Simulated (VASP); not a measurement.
# AsO3 (ReO3 type): single point with PBE

AsO3 (ReO3 type):

```xyz
4
Lattice="3.5933 0.0000 0.0000 0.0000 3.5933 0.0000 0.0000 0.0000 3.5933" Properties=species:S:1:pos:R:3 pbc="T T T"
As    0.0000    0.0000    0.0000
O     1.7966    0.0000    0.0000
O     0.0000    1.7966    0.0000
O     0.0000    0.0000    1.7966
```

| Item | Value |
| --- | --- |
| Program | VASP 6.6.1 |
| Task | single point |
| Functional | PBE |
| Potentials or basis | VASP PAW PBE potentials, release 64 (As, O) |
| Cutoff | 520 eV |
| k mesh | 30 × 30 × 30 |
| Occupations | fermi-dirac, width 0.0612256 eV |
| Spin | no spin polarisation |

```json
{
  "Pressure": "4.6 GPa",
  "Band gap on the k mesh": "zero (an odd number of electrons rules out a gap without spin polarisation)"
}
```

Levels at points of the mesh, in eV from the Fermi level:
```csv
k point,band 9,band 10,band 11,band 12,band 13,band 14,band 15,band 16
"(0.00, 0.00, 0.00)",-0.90,-0.90,-0.84,-0.84,-0.84,8.26,14.16,14.16
"(0.50, 0.00, 0.00)",-1.72,-1.22,-0.83,-0.83,4.16,10.03,11.09,12.77
"(0.50, 0.50, 0.00)",-2.04,-1.65,-1.65,0.52,7.20,8.63,8.63,11.94
"(0.50, 0.50, 0.50)",-2.64,0.54,0.54,0.54,7.13,7.13,7.13,10.03
```

Wall time 5.3 min on 1 thread of Intel(R) Xeon(R) Platinum 8488C (Sapphire Rapids) (shared host), peak memory 0.67 GiB.

Caveat: the cell stands under pressure; an odd number of electrons without spin polarisation forces a metal; a magnetic or distorted state may lie lower.
